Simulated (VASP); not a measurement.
Input of a VASP 6.6.1 run:

Contents of INCAR:

```
PREC     = Accurate       # precision mode
ENCUT    = 500            # plane-wave cutoff, eV
EDIFF    = 1E-6           # SCF threshold, eV
ISMEAR   = 0              # smearing method
SIGMA    = 0.1            # smearing width, eV
LREAL    = False          # projectors in reciprocal space
LASPH    = True           # aspherical terms in the spheres
NELM     = 120            # most SCF steps
ALGO     = Normal         # electronic algorithm
ISIF     = 2              # what is computed and relaxed
LWAVE    = False          # write WAVECAR
LCHARG   = True           # write CHGCAR
GGA      = PE             # functional
LELF     = True           # ELF
LVHAR    = True         
NBANDS   = 28             # bands
GGA_COMPAT= False
```

File KPOINTS:

```
Automatic mesh
0
Gamma
  10 10 10
```

File POSCAR:

```
BIr4
1.0
    4.0864264703      0.0000000000      0.0000000000
    0.0000000000      4.0864264703      0.0000000000
    0.0000000000      0.0000000000      4.0864264703
B Ir
1 4
Direct
    0.0000000000      0.0000000000      0.0000000000
    0.5000000000      0.0000000000      0.0000000000
    0.0000000000      0.5000000000      0.0000000000
    0.0000000000      0.0000000000      0.5000000000
    0.5000000000      0.5000000000      0.5000000000
```

Potentials or basis: VASP PAW PBE potentials, release 64 (B, Ir).

The run is started by

```console
$ cat potpaw_PBE.64/B/POTCAR potpaw_PBE.64/Ir/POTCAR > POTCAR
$ mpirun -np 1 vasp_std > vasp.out
```

Task: What does it give for the pressure?

Result: 1.1 GPa.

Task: Predict the band gap on the k mesh.

Result: Zero (an odd number of electrons rules out a gap without spin polarisation).

Caveat: spin-orbit coupling is left out, which moves the levels of the heavy elements.

Timing: the PBE single point behind this (5 atoms in its input) took 3 min on one MPI rank of Intel Xeon 8481C. The host was shared with other jobs, which can slow a run.
